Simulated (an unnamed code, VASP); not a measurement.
# One calculation of InP, two programs

Contents of INCAR:

```
SYSTEM = InP
PREC     = Accurate       ! precision mode
ENCUT    = 520            ! plane-wave cutoff, eV
EDIFF    = 1E-6           ! SCF threshold, eV
ISMEAR   = -1             ! smearing method
SIGMA    = 0.02           ! smearing width, eV
LREAL    = .False.        ! projectors in reciprocal space
LASPH    = .True.         ! aspherical terms in the spheres
NELM     = 60             ! most SCF steps
ALGO     = Normal         ! electronic algorithm
ISIF     = 2              ! what is computed and relaxed
LWAVE    = .False.        ! write WAVECAR
LCHARG   = .False.        ! write CHGCAR
GGA      = PE             ! functional
NBANDS   = 16             ! bands
```

The input KPOINTS:

```
regular mesh
0
Gamma
  8 8 8
  0 0 0
```

POSCAR

```
InP
1.0
   -0.0306926876      2.9526328236      2.9526328236
    2.9526328236     -0.0306926876      2.9526328236
    2.9526328236      2.9526328236     -0.0306926876
In P
1 1
Direct
   -0.0008353263     -0.0008353263     -0.0008353263
    0.2508353263      0.2508353263      0.2508353263
```

Input for the unnamed code:

```yaml
crystal:
  lattice:
    - [-0.0306926876, 2.9526328236, 2.9526328236]
    - [2.9526328236, -0.0306926876, 2.9526328236]
    - [2.9526328236, 2.9526328236, -0.0306926876]
  atoms:
    - { symbol: In, position: [-0.0008353263, -0.0008353263, -0.0008353263] }
    - { symbol: P, position: [0.2508353263, 0.2508353263, 0.2508353263] }
kpoints:
  mp_grid: { grid: [8, 8, 8] }
  band_path:
    path:
      - [0.0, 0.0, 0.0]
      - [-0.5, -0.5, 0.0]
      - [-0.375, -0.375, 0.25]
      - [-0.375, 0.0, 0.375]
      - [0.0, 0.0, 0.5]
      - [-0.5, -0.25, 0.25]
    npoints: 1
hamiltonian:
  xc: pbe
scf:
  occupations: { method: fermi_dirac, width: 0.02 }
  n_extra_bands: 4
output:
  forces: true
  stress: true
  eigenvalues: true
```

Change from the starting cell: epitaxial_111 strain +1.0%.

Alike in both runs: task single point; functional PBE; k mesh 8 × 8 × 8; occupations fermi-dirac, width 0.02 eV; no spin polarisation.

|  | VASP | unnamed code |
| --- | --- | --- |
| version | VASP 6.6.1 | unnamed code |
| potentials or method | VASP PAW PBE potentials, release 64 (In_d, P) | plane waves, PAW |
| plane-wave cutoff (eV) | 520 | 420 |
| valence electrons in the cell | 18 | 18 |

```csv
,VASP,unnamed code,unnamed code less VASP
pressure (GPa),0.7,0.7,+0.05
"traceless stress, the component that is largest in VASP (GPa)",0.44,0.44,0.000
rms of the force components (eV/Å),0.003,0.003,+0.0004
```

Atom by atom the forces differ by 0.000 eV/Å (rms over components). With one functional, cell and mesh, what is left measures potentials, basis and numerics.

Cost of the runs:

- unnamed code: 2.1 s of wall time on 2 threads of an AMD EPYC 7R13 (Zen 3), started by `dft run input.yaml --threads 2 --pin off --max-ram 29491MiB --backend cpu --events-out ev --progress --plain --runs-dir out`.

Each run was timed once on a shared host, so it is rough. A time includes anything else that the run computed. The unnamed code was a development build. These times show the scale of the cost.
